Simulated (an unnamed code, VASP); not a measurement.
# BaCaTe2 in VASP and in the unnamed code

```
Ca Ba Te
1.0
     2.40125    1.38636    7.85449
    -2.40125    1.38636    7.85449
     0.00000   -2.77273    7.85449
Ca Ba Te
1 1 2
Cartesian
  2.4013 1.3864 7.8545
  0.0000 0.0000 11.7817
  0.0000 0.0000 6.0892
  0.0000 0.0000 17.4742
```

Alike in both runs: task single point; functional PBE; k mesh 6 × 6 × 6; no spin polarisation.

```csv
,VASP,unnamed code
version,VASP 6.6.1,unnamed code
potentials or method,"VASP PAW PBE potentials, release 64 (Ca_sv, Ba_sv, Te)","plane waves, PAW"
plane-wave cutoff (eV),520,420
occupations,"gaussian, width 0.01 eV",fixed
valence electrons in the cell,32,52
```

|  | VASP | unnamed code | unnamed code less VASP |
| --- | --- | --- | --- |
| gap on the k mesh at the Fermi level (eV) | 1.51 | 1.56 | +0.052 |
| pressure (GPa) | -0.7 | -0.9 | -0.22 |
| rms of the force components (eV/Å) | 0.010 | 0.006 | -0.0037 |

Atom by atom the forces differ by 0.016 eV/Å (rms over components). VASP's potentials hold 32 valence electrons a cell and the unnamed code's 52, so a difference there can come from the potentials and not from the codes.

Spin-orbit coupling is off throughout.

Cost of the runs:

- unnamed code: 8.5 s of wall time on 2 threads of an Arm Neoverse N1, started by `dft run input.yaml --threads 2 --pin off --max-ram 2764MiB --backend cpu --events-out ev --progress --plain --runs-dir out`.

Each time is that of a single run on a host shared with other jobs, which can slow it. A time includes anything else that the run computed. The unnamed code was a development build. These times show the scale of the cost.
